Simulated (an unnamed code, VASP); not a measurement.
## Ga3Se: VASP beside the unnamed code

The input INCAR:

```
PREC = Accurate
ENCUT = 520
EDIFF = 1E-7
ISMEAR = 0
SIGMA = 0.15
LREAL = False
LASPH = True
NELM = 80
ALGO = Normal
ISIF = 2
LWAVE = False
LCHARG = False
GGA = PE
IVDW = 12
NBANDS = 30
```

KPOINTS

```
Automatic mesh
0
Gamma
  12 12 12
```

Contents of POSCAR:

```
Ga3Se
1.0
    4.2587561610      0.0000000000      0.0000000000
    0.0000000000      4.2587561610      0.0000000000
    0.0000000000      0.0000000000      4.3884644704
Ga Se
3 1
Direct
    0.0000000000      0.5000000000      0.5000000000
    0.5000000000      0.0000000000      0.5000000000
    0.5000000000      0.5000000000      0.0000000000
    0.0000000000      0.0000000000      0.0000000000
```

Input for the unnamed code:

```yaml
crystal:
  lattice:
    - [4.258756161, 0.0, 0.0]
    - [0.0, 4.258756161, 0.0]
    - [0.0, 0.0, 4.3884644704]
  atoms:
    - { symbol: Ga, position: [0.0, 0.5, 0.5] }
    - { symbol: Ga, position: [0.5, 0.0, 0.5] }
    - { symbol: Ga, position: [0.5, 0.5, 0.0] }
    - { symbol: Se, position: [0.0, 0.0, 0.0] }
basis:
  ecutwfc: 420
kpoints:
  mp_grid: { grid: [12, 12, 12] }
hamiltonian:
  xc: pbe
  dispersion: d3bj
scf:
  occupations: { method: gaussian, width: 0.15 }
output:
  forces: true
  stress: true
  eigenvalues: true
```

Change from the starting cell: strain -0.015 along x and y, +0.015 along z, atoms carried along.

Alike in both runs: task single point; functional PBE; dispersion D3(BJ); k mesh 12 × 12 × 12; occupations gaussian, width 0.15 eV; no spin polarisation.

|  | VASP | unnamed code |
| --- | --- | --- |
| version | VASP 6.6.1 | unnamed code |
| potentials or method | VASP PAW PBE potentials, release 64 (Ga_d, Se) | scalar-relativistic, plane waves, PAW |
| plane-wave cutoff (eV) | 520 | 420 |
| valence electrons in the cell | 45 | 55 |

|  | VASP | unnamed code | unnamed code less VASP |
| --- | --- | --- | --- |
| gap on the k mesh at the Fermi level (eV) | none | none | - |
| pressure (GPa) | 0.8 | 0.8 | -0.06 |
| traceless stress, the component that is largest in VASP (GPa) | -0.14 | -0.14 | +0.008 |

A gap of «none» marks a metal or a gap that the smearing closes. VASP's potentials hold 45 valence electrons a cell and the unnamed code's 55, so a difference there can come from the potentials and not from the codes.

Cost of the runs:

|  | VASP | unnamed code |
| --- | --- | --- |
| wall time | not given | 6.5 s |
| run on | 1 core | 2 threads |
| processor | Intel Xeon 8259CL | Intel Xeon 6975P-C (Granite Rapids) |
| launch command | `mpirun -np 1 vasp_std > vasp.out` | `dft run input.yaml --threads 2 --pin off --max-ram 5120MiB --backend cpu --events-out ev --progress --plain --runs-dir out` |

Each run was timed once on a shared host, so it is rough. A time includes anything else that the run computed. The unnamed code was a development build.
